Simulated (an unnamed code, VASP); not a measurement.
## Two plane-wave programs on Cu

File INCAR:

```
SYSTEM = Cu
ALGO = Normal ; EDIFF = 1E-7
EDIFFG = -0.01 ; ENCUT = 820
GGA = RE ; GGA_COMPAT = .False.
IBRION = 2 ; ISIF = 3
ISMEAR = -1 ; IVDW = 12
LASPH = .True. ; LCHARG = .False.
LREAL = .False. ; LWAVE = .False.
NELM = 120 ; NELMIN = 4
NSW = 60 ; PREC = Accurate
SIGMA = 0.05
```

The input KPOINTS:

```
k-points
0
Gamma
  13 13 13
  0 0 0
```

File POSCAR:

```
Cu
1.0
    0.0000000000      1.8075000000      1.8075000000
    1.8075000000      0.0000000000      1.8075000000
    1.8075000000      1.8075000000      0.0000000000
Cu
1
Direct
    0.0000000000      0.0000000000      0.0000000000
```

File input.yaml:

```yaml
crystal:
  lattice:
    - [0.0, 1.8075, 1.8075]
    - [1.8075, 0.0, 1.8075]
    - [1.8075, 1.8075, 0.0]
  atoms:
    - { symbol: Cu, position: [0.0, 0.0, 0.0] }
hamiltonian:
  xc: revpbe
  pseudopotentials: { kind: paw }
  dispersion: d3bj
kpoints:
  mp_grid: { grid: [13, 13, 13] }
scf:
  occupations: { method: fermi_dirac, width: 0.05 }
output:
  forces: true
  stress: true
  write_density: true
  write_potential: true
  elf: true
  volumetric_format: npy
relax:
  f_tol: 0.01
  max_steps: 40
  cell: { stress_tol: 0.05 }
```

Alike in both runs: task relaxation of cell and atoms; functional revPBE; dispersion D3(BJ); k mesh 13 × 13 × 13; occupations fermi-dirac, width 0.05 eV; no spin polarisation.

|  | VASP | unnamed code |
| --- | --- | --- |
| version | VASP 6.6.1 | unnamed code |
| potentials or method | VASP PAW PBE potentials, release 64 (Cu_sv_GW) | unnamed-code PAW |
| plane-wave cutoff (eV) | 820 | 420 |
| valence electrons in the cell | 19 | 19 |

The unnamed code gave:

* gap on the k mesh at the Fermi level, each at its own relaxed structure (eV): none
* relaxed volume (Å³/atom): 10.99
* relaxed length of the cell vector where the two differ most in proportion (Å): 2.496

Q: Estimate VASP's values.

A: gap on the k mesh at the Fermi level, each at its own relaxed structure (eV): none; relaxed volume (Å³/atom): 10.93; relaxed length of the cell vector where the two differ most in proportion (Å): 2.491.

VASP's potentials were made for PBE, not for revPBE. A gap of «none» marks a metal or a gap that the smearing closes.

Noted on the unnamed code's run: the plane-wave basis is chosen anew once the cell has moved, so the energies of steps on either side of that aren't comparable.

Run times:

- unnamed code: 1.8 s of wall time on 2 threads of an AMD EPYC 9B45 (Zen 5), started by `dft run input.yaml --threads 2 --pin off --max-ram 5120MiB --backend cpu --events-out ev --progress --plain --runs-dir out`.

Each time is that of a single run on a shared host, so it is rough. The unnamed code's time covers its whole relaxation, of 8 steps. The unnamed code was a development build. These times show the scale of the cost.
